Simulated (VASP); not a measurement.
A run of VASP 6.6.1 is set up as follows.

INCAR

```
SYSTEM = Al12O
PREC     = Accurate       ! precision mode
ENCUT    = 520            ! plane-wave cutoff, eV
EDIFF    = 1E-7           ! SCF threshold, eV
ISMEAR   = 0              ! smearing method
SIGMA    = 0.1            ! smearing width, eV
LREAL    = .FALSE.        ! projectors in reciprocal space
LASPH    = .TRUE.         ! aspherical terms in the spheres
NELM     = 60             ! most SCF steps
ALGO     = Normal         ! electronic algorithm
ISIF     = 2              ! what is computed and relaxed
LWAVE    = .FALSE.        ! write WAVECAR
LCHARG   = .FALSE.        ! write CHGCAR
LDIPOL   = .TRUE.       
IDIPOL   = 3            
DIPOL    = 0.5 0.5 0.326
GGA      = PE             ! functional
NBANDS   = 33             ! bands
```

KPOINTS

```
regular mesh
0
G
  6 6 1
  0 0 0
```

Contents of POSCAR:

```
Al12O
1.0
    5.7135165837      0.0000000000      0.0000000000
   -2.8567582918      4.9480505064      0.0000000000
    0.0000000000      0.0000000000     20.1013782092
Al O
12 1
Direct
    0.3333333333      0.1666666666      0.1989913308
    0.3333333333      0.6666666666      0.1989913308
    0.8333333333      0.1666666667      0.1989913308
    0.8333333333      0.6666666666      0.1989913308
    0.1666666667      0.3333333334      0.3134471539
    0.1666666667      0.8333333333      0.3134471539
    0.6666666667      0.3333333333      0.3134471539
    0.6666666667      0.8333333333      0.3134471539
    0.0000000000      0.0000000000      0.4278999241
    0.0000000000      0.5000000000      0.4278999241
    0.5000000000      0.0000000000      0.4278999241
    0.5000000000      0.5000000000      0.4278999241
    0.0000000000      0.2500000000      0.4806317484
```

Potentials or basis: VASP PAW PBE potentials, release 64 (Al, O).

Command:

```bash
$ cat potpaw_PBE.64/Al/POTCAR potpaw_PBE.64/O/POTCAR > POTCAR
$ mpirun -np 1 vasp_std > vasp.out
```

(1) What does it give for the largest force?

(2) Predict the band gap on the k mesh.

Results:

(1) 0.670 eV/Å.

(2) zero (bands 21 and 22 overlap by 0.56 eV).

Run time: the PBE single point behind this (13 atoms in its input) took 13 min (wall time) on one MPI rank of Intel Xeon 6975P-C (Granite Rapids). The host was shared, so the time is rough.
